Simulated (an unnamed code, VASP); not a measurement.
# HfB4H16: VASP beside the unnamed code

```
Hf B H
1.0
    13.25000    0.00000    0.00000
     0.00000   13.25000    0.00000
     0.00000    0.00000   13.06000
Hf B H
1 4 16
Direct
  0.49989 0.49994 0.50000
  0.59622 0.60549 0.60248
  0.40357 0.39439 0.60248
  0.60547 0.40353 0.39766
  0.39431 0.59635 0.39766
  0.64602 0.66026 0.65542
  0.50446 0.60198 0.62699
  0.62453 0.51489 0.60322
  0.59576 0.62952 0.50929
  0.35376 0.33962 0.65542
  0.49532 0.39790 0.62699
  0.37525 0.48500 0.60322
  0.40402 0.37036 0.50929
  0.66016 0.35380 0.34456
  0.60690 0.37914 0.49074
  0.51381 0.39900 0.37290
  0.62557 0.49635 0.39729
  0.33962 0.64608 0.34456
  0.39288 0.62074 0.49074
  0.48597 0.60088 0.37290
  0.37421 0.50353 0.39729
```

Alike in both runs: task single point; functional PBE; k mesh 1 × 1 × 1; occupations gaussian, width 0.01 eV; non-collinear spin, spin-orbit coupling.

```csv
,VASP,unnamed code
version,VASP 6.6.1,unnamed code
potentials or method,"VASP PAW PBE potentials, release 64 (Hf_pv, B, H)","plane waves, PAW"
plane-wave cutoff (eV),520,420
valence electrons in the cell,38,54
```

The unnamed code gave:

- rms of the force components (eV/Å): 0.096

Q: What did VASP give for the same quantities?

A: rms of the force components (eV/Å): 0.098.

VASP's potentials hold 38 valence electrons a cell and the unnamed code's 54, so a difference there can come from the potentials and not from the codes. The unnamed code's warnings: structure snapped to symmetry, xc potential rough in thin density.

How long it took:

|  | VASP | unnamed code |
| --- | --- | --- |
| wall time | not given | 18 s |
| run on | 1 core | 4 threads |
| processor | Intel Xeon Platinum 8488C (Sapphire Rapids) | Intel Xeon Platinum 8488C (Sapphire Rapids) |
| launch command | `mpirun -np 1 vasp_ncl > vasp.out` | `dft run input.yaml --threads 4 --pin off --max-ram 8192MiB --backend cpu --events-out ev --progress --plain --runs-dir out` |

Each time is that of a single run on a shared host, so it is rough. A run may also have computed things that aren't shown. The unnamed code was a development build.
